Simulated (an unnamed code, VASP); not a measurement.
**Two plane-wave programs on AlRu**

The input POSCAR:

```
AlRu
1.0
    3.1486587312      0.0000000000      0.0000000000
    0.0000000000      3.1486587312      0.0000000000
    0.0000000000      0.0000000000      2.6763599215
Al Ru
1 1
Direct
    0.0000000000      0.0000000000      0.0000000000
    0.5000000000      0.5000000000      0.5000000000
```

Contents of INCAR.step1:

```
ALGO = Normal
EDIFF = 1E-4
ENCUT = 520
GGA = PE
ISMEAR = 0
LASPH = True
LCHARG = False
LREAL = False
LWAVE = True
NBANDS = 16
NELM = 100
PREC = Accurate
SIGMA = 0.15
```

The input INCAR.step2:

```
ALGO = Normal
EDIFF = 1E-6
ENCUT = 520
ISIF = 2
ISMEAR = 0
ISTART = 1
LASPH = True
LCHARG = False
LMIXTAU = True
LREAL = False
LWAVE = False
METAGGA = R2SCAN
NBANDS = 16
NELM = 100
PREC = Accurate
SIGMA = 0.15
```

The input KPOINTS:

```
k-points
0
Gamma
  22 22 22
```

Input for the unnamed code:

```yaml
crystal:
  lattice:
    - [3.1486587312, 0.0, 0.0]
    - [0.0, 3.1486587312, 0.0]
    - [0.0, 0.0, 2.6763599215]
  atoms:
    - { symbol: Al, position: [0.0, 0.0, 0.0] }
    - { symbol: Ru, position: [0.5, 0.5, 0.5] }
basis:
  ecutwfc: 500
kpoints:
  mp_grid: { grid: [22, 22, 22] }
hamiltonian:
  xc: r2scan
scf:
  occupations: { method: gaussian, width: 0.15 }
output:
  forces: true
  stress: true
  eigenvalues: true
```

Alike in both runs: task single point; functional r2SCAN; k mesh 22 × 22 × 22; occupations gaussian, width 0.15 eV; no spin polarisation.

|  | VASP | unnamed code |
| --- | --- | --- |
| version | VASP 6.6.1 | unnamed code |
| potentials or method | VASP PAW PBE potentials, release 64 (Al, Ru_pv) | scalar-relativistic, plane waves, PAW |
| plane-wave cutoff (eV) | 520 | 500 |
| valence electrons in the cell | 17 | 19 |

|  | VASP | unnamed code | unnamed code less VASP |
| --- | --- | --- | --- |
| gap on the k mesh at the Fermi level (eV) | none | none | - |
| pressure (GPa) | 4.0 | 3.8 | -0.17 |
| traceless stress, the component that is largest in VASP (GPa) | 26.52 | 26.39 | -0.132 |

VASP's potentials were made for PBE, not for r2SCAN. A gap of «none» marks a metal or a gap that the smearing closes. VASP's potentials hold 17 valence electrons a cell and the unnamed code's 19, so a difference there can come from the potentials and not from the codes.

Run times:

- unnamed code: 29 s of wall time on 1 thread of an Intel Xeon at 2.7 GHz, started by `dft run input.yaml --threads 1 --pin off --max-ram 2560MiB --backend cpu --events-out ev --progress --plain --runs-dir out`.

Each time is that of a single run on a host shared with other jobs, which can slow it. A run may also have computed things that aren't shown. The unnamed code was a development build.
